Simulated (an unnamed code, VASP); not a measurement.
## TaN in VASP and in the unnamed code

File POSCAR:

```
TaN
1.0
    0.0000000000      2.1790013100      2.1790013100
    2.1790013100      0.0000000000      2.1790013100
    2.1790013100      2.1790013100      0.0000000000
Ta N
1 1
Direct
    0.5000000000      0.5000000000      0.5000000000
    0.0000000000      0.0000000000      0.0000000000
```

Contents of INCAR.step1:

```
ALGO = Normal ; EDIFF = 1E-5
ENCUT = 520 ; GGA = PE
ISIF = 2 ; ISMEAR = -1
LASPH = True ; LCHARG = False
LREAL = False ; LWAVE = True
NBANDS = 15 ; NELM = 80
PREC = Accurate ; SIGMA = 0.05
```

File INCAR.step2:

```
AEXX = 0.25 ; ALGO = Normal
EDIFF = 1E-7 ; ENCUT = 520
GGA = PE ; ISIF = 2
ISMEAR = -1 ; ISTART = 1
LASPH = True ; LCHARG = False
LHFCALC = True ; LREAL = False
LWAVE = False ; NBANDS = 15
NELM = 80 ; PREC = Accurate
PRECFOCK = Normal ; SIGMA = 0.05
```

The input KPOINTS:

```
k-points
0
Gamma
  6 6 6
```

File input.yaml:

```yaml
crystal:
  lattice:
    - [0.0, 2.17900131, 2.17900131]
    - [2.17900131, 0.0, 2.17900131]
    - [2.17900131, 2.17900131, 0.0]
  atoms:
    - { symbol: Ta, position: [0.5, 0.5, 0.5] }
    - { symbol: "N", position: [0.0, 0.0, 0.0] }
hamiltonian:
  xc: { exchange: pbe, correlation: pbe, exx: { coeff: 0.25 } }
  pseudopotentials: { kind: paw }
kpoints:
  mp_grid: { grid: [6, 6, 6] }
scf:
  occupations: { method: fermi_dirac, width: 0.05 }
output:
  forces: true
  stress: true
  eigenvalues: true
  write_density: true
  write_potential: true
  elf: true
  volumetric_format: npy
```

Alike in both runs: task single point; functional PBE-based global hybrid with a share of 0.25 of exact exchange; k mesh 6 × 6 × 6; occupations fermi-dirac, width 0.05 eV; no spin polarisation.

|  | VASP | unnamed code |
| --- | --- | --- |
| version | VASP 6.6.1 | unnamed code |
| potentials or method | VASP PAW PBE potentials, release 64 (Ta_pv, N) | unnamed-code PAW |
| plane-wave cutoff (eV) | 520 | 420 |
| valence electrons in the cell | 16 | 18 |

|  | VASP | unnamed code | unnamed code less VASP |
| --- | --- | --- | --- |
| gap on the k mesh at the Fermi level (eV) | none | none | - |
| pressure (GPa) | 6.1 | 6.5 | +0.33 |

VASP's potentials were made for PBE, not for PBE-based global hybrid. A gap of «none» marks a metal or a gap that the smearing closes. VASP's potentials hold 16 valence electrons a cell and the unnamed code's 18, so a difference there can come from the potentials and not from the codes.

The k mesh is coarse, so the values compare programs but aren't converged. Spin-orbit coupling is off throughout.

How long it took:

|  | VASP | unnamed code |
| --- | --- | --- |
| wall time | not given | 19 s |
| run on | 1 core | 2 threads |
| processor | Intel Xeon Platinum 8259CL (Skylake/Cascade Lake) | Intel Xeon Platinum 8259CL (Skylake/Cascade Lake) |
| launch command | `mpirun -np 1 vasp_std > vasp.out` | `dft run input.yaml --threads 2 --pin off --max-ram 5632MiB --backend cpu --events-out ev --progress --plain --runs-dir out` |

Each run was timed once on a host shared with other jobs, which can slow it. A run may also have computed things that aren't shown. The unnamed code was a development build. These times show the scale of the cost.
